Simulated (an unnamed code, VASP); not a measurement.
One calculation of Ga2S, two programs

INCAR

```
SYSTEM = Ga2S
ALGO = Normal
EDIFF = 1E-6
ENCUT = 500
GGA = PE
GGA_COMPAT = .False.
ISIF = 2
ISMEAR = -5
LASPH = .True.
LCHARG = .False.
LREAL = .False.
LWAVE = .False.
NBANDS = 23
NELM = 120
PREC = Accurate
SIGMA = 0.1
```

File KPOINTS:

```
k-points
0
Gamma
  12 12 18
  0 0 0
```

The input POSCAR:

```
Ga2S
1.0
    5.0568565342      0.0000000000      0.0000000000
   -2.5284282671      4.3793662220      0.0000000000
    0.0000000000      0.0000000000      2.5259610590
Ga S
2 1
Direct
    0.3333333333      0.6666666667      0.5000000000
    0.6666666667      0.3333333333      0.5000000000
    0.0000000000      0.0000000000      0.5000000000
```

Input for the unnamed code:

```yaml
crystal:
  lattice:
    - [5.0568565342, 0.0, 0.0]
    - [-2.5284282671, 4.379366222, 0.0]
    - [0.0, 0.0, 2.525961059]
  atoms:
    - { symbol: Ga, position: [0.3333333333, 0.6666666667, 0.5] }
    - { symbol: Ga, position: [0.6666666667, 0.3333333333, 0.5] }
    - { symbol: S, position: [0.0, 0.0, 0.5] }
basis:
  ecutwfc: 420
  ecutrho_ratio: 9
kpoints:
  mp_grid: { grid: [12, 12, 18] }
hamiltonian:
  xc: pbe
scf:
  occupations: { method: tetrahedron }
output:
  forces: true
  eigenvalues: true
  stress: true
```

Alike in both runs: task single point; functional PBE; k mesh 12 × 12 × 18; occupations tetrahedron; no spin polarisation.

|  | VASP | unnamed code |
| --- | --- | --- |
| version | VASP 6.6.1 | unnamed code |
| potentials or method | VASP PAW PBE potentials, release 64 (Ga_d, S) | scalar-relativistic, plane waves, PAW |
| plane-wave cutoff (eV) | 500 | 420 |
| valence electrons in the cell | 32 | 32 |

The unnamed code gave:

```
gap on the k mesh at the Fermi level (eV)                     : none
pressure (GPa)                                                : 0.0
traceless stress, the component that is largest in VASP (GPa) : 0.54
```

Task: Which values does VASP return?

Result: gap on the k mesh at the Fermi level (eV): none; pressure (GPa): -0.1; traceless stress, the component that is largest in VASP (GPa): 0.55.

A gap of «none» marks a metal or a gap that the smearing closes. The unnamed code's warnings: band table not solved further, tetrahedron derivatives may miss energy slope.

Run times:

|  | unnamed code | VASP |
| --- | --- | --- |
| wall time | 8 s | not given |
| run on | 1 thread | 1 core |
| processor | Intel Xeon Platinum 8488C (Sapphire Rapids) | Intel Xeon 8259CL |
| launch command | `dft run input.yaml --threads 1 --pin off --max-ram 2048MiB --backend cpu --events-out ev --progress --plain --runs-dir out` | `mpirun -np 1 vasp_std > vasp.out` |

Each run was timed once on a shared host, so it is rough. A time includes anything else that the run computed. The unnamed code was a development build. These times show the scale of the cost.
